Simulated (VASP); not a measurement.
A run of VASP 6.6.1:

File INCAR:

```
  ALGO = Normal
  EDIFF = 1E-7
  EDIFFG = -0.005
  ENCUT = 500
  GGA = PE
  GGA_COMPAT = F
  IBRION = 2
  ISIF = 4
  ISMEAR = -1
  LASPH = T
  LCHARG = F
  LREAL = F
  LWAVE = F
  NELM = 120
  NELMIN = 4
  NSW = 50
  PREC = Accurate
  SIGMA = 0.08
```

KPOINTS

```
k-points
0
Gamma
  9 9 7
```

File POSCAR:

```
Si2Mo
1.0
    3.9999299760      0.0000000000      0.0000000000
   -1.9999649880      3.4640409725      0.0000000000
    0.0000000000      0.0000000000      2.4221657467
Mo Si
1 2
Direct
    0.0000000000      0.0000000000      0.0000000000
    0.3333333333      0.6666666667      0.5000000000
    0.6666666667      0.3333333333      0.5000000000
```

Potentials or basis: VASP PAW PBE potentials, release 64 (Mo_sv, Si).

The run is started by

```console
$ cat potpaw_PBE.64/Mo_sv/POTCAR potpaw_PBE.64/Si/POTCAR > POTCAR
$ mpirun -np 1 vasp_std > vasp.out
```

Hardware: 1 thread of Intel Xeon 8481C, with other jobs on the host.

Task: Estimate the wall time of this run.

Result: Run time: 60 s on 1 thread of Intel Xeon 8481C (shared host), peak memory 0.16 GiB. Counts: scf iterations 31, k points 48, ion steps 3.
